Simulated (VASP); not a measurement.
Here is a VASP 6.6.1 calculation.

The input INCAR:

```
SYSTEM = ZnSe
PREC     = Accurate       ! precision mode
ENCUT    = 400            ! plane-wave cutoff, eV
EDIFF    = 1E-6           ! SCF threshold, eV
ISMEAR   = 0              ! smearing method
SIGMA    = 0.02           ! smearing width, eV
LREAL    = .FALSE.        ! projectors in reciprocal space
LASPH    = .TRUE.         ! aspherical terms in the spheres
NELM     = 120            ! most SCF steps
ALGO     = Normal         ! electronic algorithm
ISIF     = 2              ! what is computed and relaxed
LWAVE    = .FALSE.        ! write WAVECAR
LCHARG   = .TRUE.         ! write CHGCAR
LDIPOL   = .TRUE.       
IDIPOL   = 3            
DIPOL    = 0.5 0.5 0.500
GGA      = PE             ! functional
IVDW     = 12             ! dispersion correction
LELF     = .TRUE.         ! ELF
LVHAR    = .TRUE.       
LVACPOTAV= .TRUE.       
NBANDS   = 16             ! bands
GGA_COMPAT= .FALSE.      
NELMDL   = -8
```

Contents of KPOINTS:

```
Automatic mesh
0
G
  9 9 1
  0 0 0
```

File POSCAR:

```
ZnSe
1.0
    3.8760000000      0.0000000000      0.0000000000
   -1.9380000000      3.3567144651      0.0000000000
    0.0000000000      0.0000000000     28.0000000000
Zn Se
1 1
Direct
    0.3333333333      0.6666666667      0.5153035714
    0.6666666667      0.3333333333      0.4846964286
```

Potentials or basis: VASP PAW PBE potentials, release 64 (Zn, Se).

The run is started by

```bash
$ cat potpaw_PBE.64/Zn/POTCAR potpaw_PBE.64/Se/POTCAR > POTCAR
$ mpirun -np 1 vasp_std > vasp.out
```

Predict the band gap on the k mesh.

1.70 eV.

What does it give for the largest force?

0.874 eV/Å.

Estimate the dispersion energy per atom.

-0.150 eV.

Forces on the atoms (eV/Å):
```
Zn   0.000  0.000 -0.874
Se   0.000  0.000  0.874
```

Time and hardware: the PBE+D3(BJ) single point behind this (2 atoms in its input) took 3.1 min of wall time on one MPI rank of Intel Xeon 8481C. The host was shared with other jobs, which can slow a run.
